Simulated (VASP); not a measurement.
**ZrC: single point with PBE**

Crystal: ZrC.

```
CELL_PARAMETERS angstrom
0.00000 2.35468 2.35468
2.35468 0.00000 2.35468
2.35468 2.35468 0.00000
ATOMIC_POSITIONS crystal
Zr 0.50000 0.50000 0.50000
C 0.00000 0.00000 0.00000
```

| Quantity | Value |
| --- | --- |
| Program | VASP 6.6.1 |
| Task | single point |
| Functional | PBE |
| Potentials or basis | VASP PAW PBE potentials, release 64 (Zr_sv, C) |
| Cutoff | 600 eV |
| k mesh | 16 × 16 × 16 |
| Occupations | gaussian, width 0.1 eV |
| Spin | no spin polarisation |

```json
{
 "Pressure": "0.1 GPa",
 "Band gap on the k mesh": "zero (bands 8 and 9 overlap by 1.30 eV)"
}
```

Levels at points of the mesh, in eV from the Fermi level:
| k point | band 6 | band 7 | band 8 | band 9 | band 10 | band 11 |
| --- | --- | --- | --- | --- | --- | --- |
| (0.00, 0.00, 0.00) | 0.94 | 0.94 | 0.94 | 1.10 | 1.10 | 1.10 |
| (0.50, 0.00, 0.00) | -5.26 | -2.90 | -2.90 | 4.48 | 4.48 | 5.31 |
| (0.50, 0.50, 0.00) | -2.06 | -1.73 | 0.06 | 0.06 | 4.43 | 5.63 |

Wall time 77 s on 1 thread of Intel Xeon 8481C (shared host), peak memory 0.21 GiB.
